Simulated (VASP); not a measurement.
# Si23H4O48 (a cell with a defect) in VASP: single point with r2SCAN

Aim: the single point of Si23H4O48 (a cell with a defect) with r2SCAN.

Everything below comes from runs of VASP 6.6.1. Logs are shortened: lines on timing, memory, paths and dates and some standing lists are left out, and cuts for length are marked.

### Step 1. The cell of the first run

The cell holds a defect, 75 atoms: a = 9.832 Å, b = 9.832 Å, c = 10.818 Å, α = 90.00°, β = 90.00°, γ = 120.00°.

### Step 2. Single point, r2SCAN

POSCAR reads:

```
Si23H4O48
1.0
    9.8316000000      0.0000000000      0.0000000000
   -4.9158000000      8.5144150000      0.0000000000
    0.0000000000      0.0000000000     10.8182000000
Si O H
23 48 4
Direct
    0.2668430000      0.0009767400      0.1634700000
    0.0028516000      0.2703680000      0.3357050000
    0.2306050000      0.2354080000      0.0001007300
    0.2653480000      0.9977494000      0.6636500000
    0.9932126000      0.2663560000      0.8350300000
    0.2323110000      0.2285110000      0.5017520000
    0.2682820000      0.5027390000      0.1672110000
    0.9997803800      0.7676140000      0.3331480000
    0.2338640000      0.7330290000      0.9966533000
    0.9989205000      0.7666930000      0.8327140000
    0.2344290000      0.7356140000      0.4976220000
    0.7692410000      0.0042952000      0.1672390000
    0.4984520000      0.2670890000      0.3326380000
    0.7266420000      0.2320240000      0.0002954000
    0.7657180000      0.0012322000      0.6669000000
    0.4945750000      0.2657660000      0.8320270000
    0.7327730000      0.2338080000      0.4992370000
    0.7651740000      0.5008340000      0.1672980000
    0.5011880000      0.7703670000      0.3320530000
    0.7350830000      0.7369020000      0.0012113000
    0.7631940000      0.4995590000      0.6663380000
    0.5046480000      0.7692100000      0.8316280000
    0.7327490000      0.7354920000      0.4996880000
    0.0687650000      0.2066210000      0.4462400000
    0.2961240000      0.3658270000      0.1099080000
    0.1402060000      0.4347450000      0.2786630000
    0.2024600000      0.0698960000      0.0553950000
    0.3623780000      0.2944360000      0.3913610000
    0.4306990000      0.1384180000      0.2213530000
    0.0654320000      0.2098730000      0.9457150000
    0.3038820000      0.3517710000      0.6166480000
    0.1356700000      0.4290170000      0.7780800000
    0.1997120000      0.0574320000      0.5499300000
    0.3584550000      0.2958220000      0.8879650000
    0.4284840000      0.1364520000      0.7217280000
    0.0679010000      0.7063220000      0.4438320000
    0.2991160000      0.8684090000      0.1031500000
    0.1368330000      0.9300380000      0.2735220000
    0.2040780000      0.5698520000      0.0580140000
    0.3639780000      0.7993980000      0.3865800000
    0.4342950000      0.6406840000      0.2215190000
    0.0677460000      0.7049810000      0.9423610000
    0.2993620000      0.8643310000      0.6090240000
    0.1350350000      0.9300380000      0.7738950000
    0.2058530000      0.5699500000      0.5554350000
    0.3593880000      0.7870590000      0.8833780000
    0.4574520000      0.6484340000      0.7143040000
    0.5683340000      0.2046660000      0.4411890000
    0.7907210000      0.3628830000      0.1097040000
    0.6344730000      0.4331810000      0.2768560000
    0.7032200000      0.0691220000      0.0573170000
    0.8658290000      0.2991990000      0.3913950000
    0.9337440000      0.1415760000      0.2241200000
    0.5617480000      0.2046160000      0.9436860000
    0.7914020000      0.3622690000      0.6109670000
    0.6303510000      0.4323090000      0.7751710000
    0.7053660000      0.0690910000      0.5554790000
    0.8539980000      0.2927100000      0.8882170000
    0.9307640000      0.1366270000      0.7244910000
    0.5684650000      0.7078670000      0.4422990000
    0.7990200000      0.8685060000      0.1101390000
    0.6394420000      0.9356300000      0.2772850000
    0.7054800000      0.5714430000      0.0574340000
    0.8637870000      0.7971160000      0.3899890000
    0.9305870000      0.6356190000      0.2243800000
    0.5697540000      0.7090080000      0.9453830000
    0.7944690000      0.8645580000      0.6107280000
    0.6368080000      0.9393260000      0.7782680000
    0.7041320000      0.5699330000      0.5561050000
    0.8633810000      0.7966100000      0.8896810000
    0.9285160000      0.6335080000      0.7246220000
    0.4522990000      0.5477660000      0.7253400000
    0.2297450000      0.3561110000      0.6755540000
    0.3027980000      0.5849670000      0.5956360000
    0.1203613100      0.4691126700      0.7217755400
```

INCAR.step1 reads:

```
SYSTEM = Si23H4O48
  PREC = Accurate
  ENCUT = 520
  ISMEAR = 0
  SIGMA = 0.02
  LREAL = Auto
  LASPH = .TRUE.
  NELM = 60
  NBANDS = 235
  GGA = PE
  ALGO = Normal
  EDIFF = 1E-4
  LWAVE = .TRUE.
  LCHARG = .FALSE.
```

INCAR.step2 reads:

```
SYSTEM = Si23H4O48
  PREC = Accurate
  ENCUT = 520
  EDIFF = 1E-6
  ISMEAR = 0
  SIGMA = 0.02
  LREAL = Auto
  LASPH = .TRUE.
  NELM = 60
  ALGO = Normal
  ISIF = 2
  LWAVE = .FALSE.
  LCHARG = .TRUE.
  METAGGA = R2SCAN
  LMIXTAU = .TRUE.
  LELF = .TRUE.
  LVHAR = .TRUE.
  NBANDS = 235
  ISTART = 1
```

KPOINTS reads:

```
Automatic mesh
0
G
  1 1 1
  0 0 0
```

Potentials or basis: VASP PAW PBE potentials, release 64 (Si, O, H).

Launch:

```
$ cat potpaw_PBE.64/Si/POTCAR potpaw_PBE.64/O/POTCAR potpaw_PBE.64/H/POTCAR > POTCAR
$ cp INCAR.step1 INCAR
$ mpirun -np 1 vasp_gam > vasp.out
$ cp INCAR.step2 INCAR
$ mpirun -np 1 vasp_gam > vasp.out
```

OUTCAR:

```text
SYSTEM = Si23H4O48
   PREC = Accurate
   ENCUT = 520
   EDIFF = 1E-6
   ISMEAR = 0
   LREAL = Auto
   LASPH = .TRUE.
   NELM = 60
   ISIF = 2
   METAGGA = R2SCAN
   ISTART = 1

 ion  position               nearest neighbor table
   1  0.267  0.001  0.163-  29 1.62  37 1.62  38 1.63  27 1.63   3 3.06  13 3.07   9 3.07   8 3.08

   2  0.003  0.270  0.336-  26 1.62  52 1.62  24 1.63  53 1.63  17 3.06   7 3.06   6 3.07  12 3.07

   3  0.231  0.235  0.000-  27 1.62  30 1.62  25 1.63  34 1.63   7 3.06  16 3.06   1 3.06   5 3.07
[... 83 lines left out ...]
  70  0.863  0.797  0.890-  10 1.62  20 1.63
  71  0.929  0.634  0.725-  21 1.62  10 1.63
  72  0.452  0.548  0.725-  47 0.97
  73  0.230  0.356  0.676-  31 0.99
  74  0.303  0.585  0.596-  45 0.99
  75  0.120  0.469  0.722-  32 0.78

  LATTYP: Found a hexagonal cell.
 ALAT       =     9.8316000000
 C/A-ratio  =     1.1003498922

  Lattice vectors:

 A1 = (   9.8316000000,   0.0000000000,   0.0000000000)
 A2 = (  -4.9158000000,   8.5144150000,   0.0000000000)
 A3 = (   0.0000000000,   0.0000000000,  10.8182000000)

Analysis of symmetry for initial positions (statically):
=====================================================================
 Subroutine PRICEL returns:
 Original cell was already a primitive cell.

 Routine SETGRP: Setting up the symmetry group for a
 hexagonal supercell.

 Subroutine GETGRP returns: Found  1 space group operations
 (whereof  1 operations were pure point group operations)
 out of a pool of 24 trial point group operations.

The static configuration has the point symmetry C_1 .

Analysis of symmetry for dynamics (positions and initial velocities):
=====================================================================
 Subroutine PRICEL returns:
 Original cell was already a primitive cell.

 Routine SETGRP: Setting up the symmetry group for a
 hexagonal supercell.

 Subroutine GETGRP returns: Found  1 space group operations
 (whereof  1 operations were pure point group operations)
 out of a pool of 24 trial point group operations.

The dynamic configuration has the point symmetry C_1 .

 Subroutine INISYM returns: Found  1 space group operations
 (whereof  1 operations are pure point group operations),
 and found     1 'primitive' translations

----------------------------------------------------------------------------------------

                                     Primitive cell

  volume of cell :     905.5950

  direct lattice vectors                    reciprocal lattice vectors
     9.831600000  0.000000000  0.000000000     0.101712844  0.058723941  0.000000000
    -4.915800000  8.514415000  0.000000000     0.000000000  0.117447881  0.000000000
     0.000000000  0.000000000 10.818200000     0.000000000  0.000000000  0.092436819

  length of vectors
     9.831600000  9.831599688 10.818200000     0.117447877  0.117447881  0.092436819

  position of ions in fractional coordinates (direct lattice)
     0.266843000  0.000976740  0.163470000
     0.002851600  0.270368000  0.335705000
     0.230605000  0.235408000  0.000100730
     0.265348000  0.997749400  0.663650000
     0.993212600  0.266356000  0.835030000
     0.232311000  0.228511000  0.501752000
[... 67 lines left out ...]
     0.302798000  0.584967000  0.595636000
     0.120361310  0.469112670  0.721775540

  ion indices of the primitive-cell ions
   primitive index   ion index
                 1           1
                 2           2
                 3           3
                 4           4
                 5           5
                 6           6
[... 67 lines left out ...]
                74          74
                75          75

----------------------------------------------------------------------------------------

 KPOINTS: Automatic mesh

Automatic generation of k-mesh.
 Grid dimensions read from file:
 generate k-points for:    1    1    1

 Generating k-lattice:

  Cartesian coordinates                     Fractional coordinates (reciprocal lattice)
     0.101712844  0.058723941  0.000000000     1.000000000  0.000000000  0.000000000
     0.000000000  0.117447881  0.000000000     0.000000000  1.000000000  0.000000000
     0.000000000  0.000000000  0.092436819     0.000000000  0.000000000  1.000000000

  Length of vectors
     0.117447877  0.117447881  0.092436819

  Shift w.r.t. Gamma in fractional coordinates (k-lattice)
     0.000000000  0.000000000  0.000000000

 Subroutine IBZKPT returns following result:
 ===========================================

 Found      1 irreducible k-points:

 Following reciprocal coordinates:
            Coordinates               Weight
  0.000000  0.000000  0.000000      1.000000
   k-points           NKPTS =      1   k-points in BZ     NKDIM =      1   number of bands    NBANDS=    235
   number of dos      NEDOS =    301   number of ions     NIONS =     75
   total plane-waves  NPLWV = 512000
   dimension x,y,z NGX =    80 NGY =   80 NGZ =   80
   dimension x,y,z NGXF=   160 NGYF=  160 NGZF=  160
   ions per type =              23  48   4
   NGX,Y,Z   is equivalent  to a cutoff of  13.53, 13.53, 12.29 a.u.
   NGXF,Y,Z  is equivalent  to a cutoff of  27.05, 27.05, 24.59 a.u.
 SYSTEM =  Si23H4O48
   PREC   = accura    normal or accurate (medium, high low for compatibility)
   ISTART =      1    job   : 0-new  1-cont  2-samecut
   ICHARG =      0    charge: 1-file 2-atom 10-const
   ISPIN  =      1    spin polarized calculation?
   LNONCOLLINEAR =      F non collinear calculations
   LSORBIT =      F    spin-orbit coupling
   LASPH  =      T    aspherical Exc in radial PAW
   ENCUT  =  520.0 eV  38.22 Ry    6.18 a.u.  18.28 18.28 20.11*2*pi/ulx,y,z
   NELM   =     60;   NELMIN=  2; NELMDL=  0     # of ELM steps
   EDIFF  = 0.1E-05   stopping-criterion for ELM
   LREAL  =      T    real-space projection
   EDIFFG = 0.1E-04   stopping-criterion for IOM
   NSW    =      0    number of steps for IOM
   IBRION =     -1    ionic relax: 0-MD 1-quasi-New 2-CG
   NFREE  =      0    steps in history (QN), initial steepest desc. (CG)
   ISIF   =      2    stress and relaxation
   ISYM   =      2    0-nonsym 1-usesym 2-fastsym
   POTIM  = 0.5000    time-step for ionic-motion
   TEBEG  =    0.0;   TEEND  =   0.0 temperature during run
   PSTRESS=    0.0 pullay stress
   NELECT =     384.0000    total number of electrons
   NUPDOWN=      -1.0000    fix difference up-down
   EMIN   =  10.00;   EMAX   =-10.00  energy-range for DOS
   EFERMI =   0.00;   METHOD = LEGACY
   ISMEAR =     0;   SIGMA  =   0.02  broadening in eV -4-tet -1-fermi 0-gaus
   EFERMI_NEDOS =   21; number of points for ismear=-14 and -15
   IALGO  =     38    algorithm
   IMIX   =      4    mixing-type and parameters
     AMIX     =   0.40;   BMIX     =  1.00
     AMIX_MAG =   1.60;   BMIX_MAG =  1.00
  volume/ion in A,a.u.               =      12.07        81.48
  Fermi-wavevector in a.u.,A,eV,Ry     =   1.229912  2.324196 20.581296  1.512683
  Thomas-Fermi vector in A             =   2.364781
   LORBIT       =      0    0 simple, 1 ext, 2 COOP (PROOUT), +10 PAW based schemes
   METAGGA = R2SCAN    functional components
   LHFCALC =     F    Hartree Fock is set to
   AEXX    =    0.0000 exact exchange contribution
   IVDW    =     0    specifies the selected vdW correction
   LEPSILON=     F    determine dielectric tensor
   LRPA    =     F    only Hartree local field effects (RPA)
 non-spin polarized calculation
 Gauss-broadening in eV      SIGMA  =   0.02
  energy-cutoff  :      520.00
  volume of cell :      905.60
 maximum number of plane-waves:     12195
 NGX is ok and might be reduce to    80

 number of electron     384.0000017 magnetization

 Free energy of the ion-electron system (eV)
  ---------------------------------------------------
  ext. energy  EPLUGINS =         0.00000000
  ---------------------------------------------------
  free energy    TOTEN  =      -714.93771223 eV

  energy without entropy =     -714.93771223  energy(sigma->0) =     -714.93771223

 E-fermi :   0.8808     XC(G=0):  -9.7428

 val. band max:        0.6956147963   @ k =   0.0000   0.0000   0.0000
 cond. band min:       7.0095284474   @ k =   0.0000   0.0000   0.0000
 fundamental gap:      6.3139136511
 Fermi energy:         0.8808416527

 k-point     1 :       0.0000    0.0000    0.0000
  band No.  band energies     occupation
      1     -20.3331      2.00000
      2     -19.7498      2.00000
      3     -19.3458      2.00000
      4     -19.3325      2.00000
      5     -19.3243      2.00000
      6     -19.3005      2.00000
[... 196 lines left out ...]
    203      10.1353      0.00000
    204      10.1826      0.00000
 [bands above 204 left out]

------------------------ aborting loop because EDIFF is reached ----------------------------------------

  FORCE on cell =-STRESS in cart. coord.  units (eV):
  Direction    XX          YY          ZZ          XY          YZ          ZX
  --------------------------------------------------------------------------------------
  -------------------------------------------------------------------------------------
  Total      -14.1512883    -10.3729969     -7.0200398     -2.5558181     -6.4588642      5.1402824
  in kB      -25.0364379    -18.3518905    -12.4198439     -4.5217495    -11.4270128      9.0941798
  external PRESSURE =     -18.6027241 kB  Pullay stress =       0.0000000 kB

 VOLUME and BASIS-vectors are now :
 -----------------------------------------------------------------------------
  energy-cutoff  :      520.00
  volume of cell :      905.60
      direct lattice vectors                 reciprocal lattice vectors
     9.831600000  0.000000000  0.000000000     0.101712844  0.058723941  0.000000000
    -4.915800000  8.514415000  0.000000000     0.000000000  0.117447881  0.000000000
     0.000000000  0.000000000 10.818200000     0.000000000  0.000000000  0.092436819

 POSITION                                       TOTAL-FORCE (eV/Angst)
 -----------------------------------------------------------------------------------
      2.61869      0.00832      1.76845         0.040443     -0.007501      0.026462
     -1.30104      2.30203      3.63172        -0.027352      0.077608      0.027999
      1.11000      2.00436      0.00109         0.021062     -0.033043      0.034686
     -2.29594      8.49525      7.17950         0.099018     -0.076262     -0.018355
      8.45552      2.26787      9.03352         0.076975     -0.249597      0.252876
      1.16067      1.94564      5.42805        -0.024888     -0.043608     -0.117192
[... 67 lines left out ...]
      0.10141      4.98065      6.44371        -0.340909     -0.086370     -0.142435
     -1.12272      3.99422      7.80831        -8.950135      9.153277    -15.704975
 -----------------------------------------------------------------------------------
    total drift:                               -0.020937      0.004007     -0.014728

  FREE ENERGIE OF THE ION-ELECTRON SYSTEM (eV)
  ---------------------------------------------------
  free  energy   TOTEN  =      -714.9377122319 eV

  energy  without entropy=     -714.9377122319  energy(sigma->0) =     -714.93771223
```

Run time: 23 min. Hardware: 1 thread of Intel Xeon Platinum 8488C (Sapphire Rapids), shared host; peak memory 1.1 GiB.

Results:

```yaml
Free_energy: -714.9377 eV
Pressure: -1.9 GPa
Largest_force: 20.262 eV/Å
Band_gap_on_the_k_mesh: 6.31 eV
```

Forces on the atoms (eV/Å):
```
Si    0.040  -0.008   0.026
Si   -0.027   0.078   0.028
Si    0.021  -0.033   0.035
Si    0.099  -0.076  -0.018
Si    0.077  -0.250   0.253
Si   -0.025  -0.044  -0.117
Si    0.039   0.007   0.051
Si    0.012   0.017   0.042
Si   -0.023  -0.009   0.018
Si   -0.011   0.010  -0.046
Si    0.064  -0.260   0.121
Si    0.037  -0.015   0.035
Si   -0.011   0.032   0.014
Si   -0.057  -0.048   0.061
Si   -0.012  -0.048  -0.068
Si   -0.020   0.035  -0.028
Si   -0.011  -0.005  -0.001
Si    0.034   0.017   0.023
Si   -0.062   0.026   0.052
Si   -0.017  -0.037   0.010
Si    0.081   0.017  -0.025
Si   -0.075   0.068  -0.016
Si   -0.034  -0.055  -0.022
O     0.148   0.207  -0.135
O    -0.271  -0.024  -0.168
O     0.140  -0.225  -0.173
O     0.141   0.235   0.126
O     0.116  -0.242   0.150
O    -0.258   0.013   0.135
O     0.064   0.252  -0.224
O    -0.344  -0.254   0.010
O     8.621  -9.367  15.757
O     0.124   0.283   0.187
O     0.104  -0.224   0.147
O    -0.269   0.028   0.152
O     0.080   0.260  -0.192
O    -0.264  -0.038  -0.136
O     0.139  -0.196  -0.156
O     0.146   0.214   0.102
O     0.149  -0.195   0.096
O    -0.261   0.001   0.129
O     0.127   0.220  -0.150
O    -0.308   0.061  -0.134
O     0.134  -0.205  -0.128
O     0.257   0.499  -0.124
O     0.131  -0.195   0.179
O     0.120  -0.012   0.396
O     0.105   0.236  -0.140
O    -0.254  -0.027  -0.167
O     0.153  -0.220  -0.156
O     0.135   0.242   0.111
O     0.110  -0.259   0.140
O    -0.255   0.003   0.130
O     0.139   0.224  -0.147
O    -0.268  -0.024  -0.141
O     0.136  -0.229  -0.128
O     0.154   0.215   0.174
O     0.242  -0.175   0.078
O    -0.233   0.165   0.195
O     0.144   0.247  -0.147
O    -0.265  -0.020  -0.155
O     0.149  -0.207  -0.169
O     0.142   0.217   0.139
O     0.107  -0.227   0.144
O    -0.277   0.012   0.123
O     0.124   0.223  -0.178
O    -0.271   0.012  -0.122
O     0.190  -0.224  -0.150
O     0.130   0.212   0.161
O     0.107  -0.226   0.157
O    -0.283   0.029   0.165
H    -0.120   0.211  -0.079
H     0.363   0.010  -0.268
H    -0.341  -0.086  -0.142
H    -8.950   9.153 -15.705
```

Caveat: the k points lie up to 0.74 Å⁻¹ apart; the PAW data sets were made with another functional, which shifts forces and pressure a little.
